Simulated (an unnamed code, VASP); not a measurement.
**One calculation of BN, two programs**

```
B N
1.0
     1.81300   -1.81300    0.00000
     1.81300    0.00000   -1.81300
     8.98405    8.98405    8.98405
B N
6 6
Direct
  0.66667 0.66667 0.05042
  0.00000 0.00000 0.72310
  0.33333 0.33333 0.18496
  0.66667 0.66667 0.45403
  0.00000 0.00000 0.31949
  0.33333 0.33333 0.58856
  0.66667 0.66667 0.35313
  0.00000 0.00000 0.21859
  0.33333 0.33333 0.48766
  0.66667 0.66667 0.75673
  0.00000 0.00000 0.62220
  0.33333 0.33333 0.08406
```

Alike in both runs: task single point; functional PBE; k mesh 10 × 10 × 2; occupations gaussian, width 0.05 eV; no spin polarisation.

|  | VASP | unnamed code |
| --- | --- | --- |
| version | VASP 6.6.1 | unnamed code |
| potentials or method | VASP PAW PBE potentials, release 64 (B, N) | scalar-relativistic, plane waves, PAW |
| plane-wave cutoff (eV) | 520 | 420 |
| valence electrons in the cell | 48 | 48 |

The unnamed code gave:

```
gap on the k mesh at the Fermi level (eV)                     : none
pressure (GPa)                                                : -3.2
traceless stress, the component that is largest in VASP (GPa) : 1.25
rms of the force components (eV/Å)                            : 0.841
```

Q: What did VASP give for the same quantities?

A: gap on the k mesh at the Fermi level (eV): none; pressure (GPa): -3.0; traceless stress, the component that is largest in VASP (GPa): 1.21; rms of the force components (eV/Å): 0.846.

Atom by atom the forces differ by 0.006 eV/Å (rms over components). A gap of «none» marks a metal or a gap that the smearing closes.

Cost of the runs:

- unnamed code: 7.6 s of wall time on 2 threads of an AMD EPYC 7R43 (Zen 3), started by `dft run input.yaml --threads 2 --pin off --max-ram 5120MiB --backend cpu --events-out ev --progress --plain --runs-dir out`.

Each time is that of a single run on a shared host, so it is rough. A run may also have computed things that aren't shown. The unnamed code was a development build. These times show the scale of the cost.
